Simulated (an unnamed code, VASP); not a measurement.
Two plane-wave programs on Ge

The input INCAR:

```
SYSTEM = Ge
  PREC = Accurate
  ENCUT = 520
  EDIFF = 1E-6
  ISMEAR = 0
  SIGMA = 0.1
  LREAL = .False.
  LASPH = .True.
  NELM = 80
  ALGO = Normal
  ISIF = 2
  LWAVE = .False.
  LCHARG = .False.
  GGA = PE
  NBANDS = 36
```

The input KPOINTS:

```
Automatic mesh
0
Gamma
  6 6 6
  0 0 0
```

File POSCAR:

```
Ge
1.0
    0.0000000000      3.6429315700      5.8751053100
    1.7582437700      0.0000000000      5.8751053100
    1.7582437700      3.6429315700      0.0000000000
Ge
4
Direct
    0.8173305400      0.8173305400      0.1826694600
    0.0673305400      0.0673305400      0.4326694600
    0.1826694600      0.1826694600      0.8173305400
    0.4326694600      0.4326694600      0.0673305400
```

Input for the unnamed code:

```yaml
crystal:
  lattice:
    - [0.0, 3.64293157, 5.87510531]
    - [1.75824377, 0.0, 5.87510531]
    - [1.75824377, 3.64293157, 0.0]
  atoms:
    - { symbol: Ge, position: [0.81733054, 0.81733054, 0.18266946] }
    - { symbol: Ge, position: [0.06733054, 0.06733054, 0.43266946] }
    - { symbol: Ge, position: [0.18266946, 0.18266946, 0.81733054] }
    - { symbol: Ge, position: [0.43266946, 0.43266946, 0.06733054] }
basis:
  ecutwfc: 420
kpoints:
  mp_grid: { grid: [6, 6, 6] }
hamiltonian:
  xc: pbe
scf:
  occupations: { method: gaussian, width: 0.1 }
  lower_state_search: "off"
output:
  forces: true
  stress: true
  eigenvalues: true
```

Alike in both runs: task single point; functional PBE; k mesh 6 × 6 × 6; occupations gaussian, width 0.1 eV; no spin polarisation.

|  | VASP | unnamed code |
| --- | --- | --- |
| version | VASP 6.6.1 | unnamed code |
| potentials or method | VASP PAW PBE potentials, release 64 (Ge_d) | scalar-relativistic, plane waves, PAW |
| plane-wave cutoff (eV) | 520 | 420 |
| valence electrons in the cell | 56 | 56 |

VASP gave:

| Property | Result |
| --- | --- |
| gap on the k mesh at the Fermi level (eV) | none |
| pressure (GPa) | 15.1 |
| traceless stress, the component that is largest in VASP (GPa) | 8.47 |
| rms of the force components (eV/Å) | 0.269 |

**Question.** Estimate the unnamed code's values.

**Answer.** gap on the k mesh at the Fermi level (eV): none; pressure (GPa): 15.2; traceless stress, the component that is largest in VASP (GPa): 8.47; rms of the force components (eV/Å): 0.273.

Atom by atom the forces differ by 0.003 eV/Å (rms over components). A gap of «none» marks a metal or a gap that the smearing closes. The functional is the same, so the differences come from potentials, cutoffs and numerics.

How long it took:

|  | unnamed code | VASP |
| --- | --- | --- |
| wall time | 6.9 s | not given |
| run on | 1 thread | 1 core |
| processor | Arm Neoverse V1 | Intel Xeon Platinum 8375C (Ice Lake) |
| launch command | `dft run input.yaml --threads 1 --pin off --max-ram 2560MiB --backend cpu --events-out ev --progress --plain --runs-dir out` | `mpirun -np 1 vasp_std > vasp.out` |

Each run was timed once on a shared host, so it is rough. A run may also have computed things that aren't shown. The unnamed code was a development build. These times show the scale of the cost.
